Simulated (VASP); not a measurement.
LiH:

```
CELL_PARAMETERS angstrom
3.25482 0.00000 0.00000
-1.62741 2.81876 0.00000
0.00000 0.00000 4.06907
ATOMIC_POSITIONS crystal
Li 0.33333 0.66667 0.25000
Li 0.66667 0.33333 0.75000
H 0.66667 0.33333 0.25000
H 0.33333 0.66667 0.75000
```

Base run:

```yaml
Program: VASP 6.6.1
Functional: PBEsol
Potentials_or_basis: VASP PAW PBE potentials, release 64 (Li_sv, H)
Cutoff: 750 eV
k_mesh: 6 × 6 × 4
Occupations: gaussian, width 0.01 eV
Spin: no spin polarisation
```

Its results: band gap on the k mesh 1.56 eV (least direct gap 2.83 eV); pressure -0.6 GPa.

Problem. The run is repeated on the same cell with these changes: functional from PBEsol to PBE. What comes out?

Solution. Band gap on the k mesh 1.83 eV (least direct gap 3.07 eV); pressure -0.1 GPa.

PBE binds less tightly than PBEsol, so the same cell stands under more pressure.

Caveats: the PAW data sets were made with another functional, which shifts forces and pressure a little (at least some runs).

A k mesh can miss the band edges.

Wall-clock times with 4 atoms in the input: PBEsol single point, 6.6 s; PBE single point, 7.3 s. They ran on one MPI rank of Intel Xeon 6975P-C (Granite Rapids). Launch command: `mpirun -np 1 vasp_std > vasp.out`. Each time covers all that its run computed. The hosts were shared with other jobs, which can slow a run.
